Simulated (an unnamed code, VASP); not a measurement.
One calculation of Au, two programs

Contents of INCAR:

```
ALGO     = Normal         # electronic algorithm
EDIFF    = 1E-6           # SCF threshold, eV
ENCUT    = 520            # plane-wave cutoff, eV
GGA      = PE             # functional
ISIF     = 2              # what is computed and relaxed
ISMEAR   = 0              # smearing method
LASPH    = T              # aspherical terms in the spheres
LCHARG   = F              # write CHGCAR
LREAL    = F              # projectors in reciprocal space
LWAVE    = F              # write WAVECAR
NBANDS   = 12             # bands
NELM     = 60             # most SCF steps
PREC     = Accurate       # precision mode
SIGMA    = 0.1            # smearing width, eV
```

File KPOINTS:

```
k-points
0
Gamma
  24 24 24
```

File POSCAR:

```
Au
1.0
    0.0000000000      2.0366600487      2.0366600487
    2.0366600487      0.0000000000      2.0366600487
    2.0366600487      2.0366600487      0.0000000000
Au
1
Direct
    0.0000000000      0.0000000000      0.0000000000
```

Input for the unnamed code:

```yaml
crystal:
  lattice:
    - [0.0, 2.0366600487, 2.0366600487]
    - [2.0366600487, 0.0, 2.0366600487]
    - [2.0366600487, 2.0366600487, 0.0]
  atoms:
    - { symbol: Au, position: [0.0, 0.0, 0.0] }
basis:
  ecutwfc: 420
kpoints:
  mp_grid: { grid: [24, 24, 24] }
hamiltonian:
  xc: pbe
scf:
  occupations: { method: gaussian, width: 0.1 }
output:
  forces: true
  stress: true
  eigenvalues: true
```

Alike in both runs: task single point; functional PBE; k mesh 24 × 24 × 24; occupations gaussian, width 0.1 eV; no spin polarisation.

|  | VASP | unnamed code |
| --- | --- | --- |
| version | VASP 6.6.1 | unnamed code |
| potentials or method | VASP PAW PBE potentials, release 64 (Au) | scalar-relativistic, plane waves, PAW |
| plane-wave cutoff (eV) | 520 | 420 |
| valence electrons in the cell | 11 | 19 |

The unnamed code gave:

* gap on the k mesh at the Fermi level (eV): none
* pressure (GPa): 10.3

**Question.** Estimate VASP's values.

**Answer.** gap on the k mesh at the Fermi level (eV): none; pressure (GPa): 10.0.

A gap of «none» marks a metal or a gap that the smearing closes. With one functional, cell and mesh, what is left measures potentials, basis and numerics. VASP's potentials hold 11 valence electrons a cell and the unnamed code's 19, so a difference there can come from the potentials and not from the codes.

Spin-orbit coupling is off throughout.

Cost of the runs:

- unnamed code: 4.6 s of wall time on 1 thread of an Arm Neoverse V1, started by `dft run input.yaml --threads 1 --pin off --max-ram 3072MiB --backend cpu --events-out ev --progress --plain --runs-dir out`.

Each run was timed once on a host shared with other jobs, which can slow it. A run may also have computed things that aren't shown. The unnamed code was a development build.
